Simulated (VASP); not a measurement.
Write the native input for VASP 6.6.1 that does the following.

- Task: single point
- Functional: LDA
- Potentials or basis: VASP PAW LDA potentials, release 64 (Li_sv)
- Cutoff: 750 eV
- k mesh: 7 × 7 × 7
- Occupations: gaussian, width 0.05 eV
- Spin: no spin polarisation
- Dipole correction: no
- Further INCAR settings: ALGO = Normal; EDIFF = 1e-06; NBANDS = 10

The structure of Li lies in POSCAR:

```
Li
1.0
    0.0000000000      2.2020000000      2.2020000000
    2.2020000000      0.0000000000      2.2020000000
    4.9545000000      4.9545000000      1.1010000000
Li
2
Direct
    0.0000000000      0.0000000000      0.0000000000
   -0.1250000000     -0.1250000000      0.5000000000
```

One way to write it, as run:

INCAR

```
SYSTEM = Li
  ALGO = Normal
  EDIFF = 1E-6
  ENCUT = 750
  GGA_COMPAT = .FALSE.
  ISIF = 2
  ISMEAR = 0
  LASPH = .TRUE.
  LCHARG = .FALSE.
  LREAL = .FALSE.
  LWAVE = .FALSE.
  NBANDS = 10
  NELM = 120
  PREC = Accurate
  SIGMA = 0.05
```

KPOINTS

```
k-points
0
G
  7 7 7
  0 0 0
```

Potentials or basis: VASP PAW LDA potentials, release 64 (Li_sv).

Launch:

```console
$ cat potpaw_LDA.64/Li_sv/POTCAR > POTCAR
$ mpirun -np 1 vasp_std > vasp.out
```

Results of the run:

```
Pressure               : -1.6 GPa
Largest force          : 0.029 eV/Å
Band gap on the k mesh : zero (bands 3 and 4 overlap by 3.29 eV)
```

It took 31 s on 1 thread of Intel(R) Xeon(R) Processor (Emerald Rapids), on a shared host, peak memory 0.2 GiB.
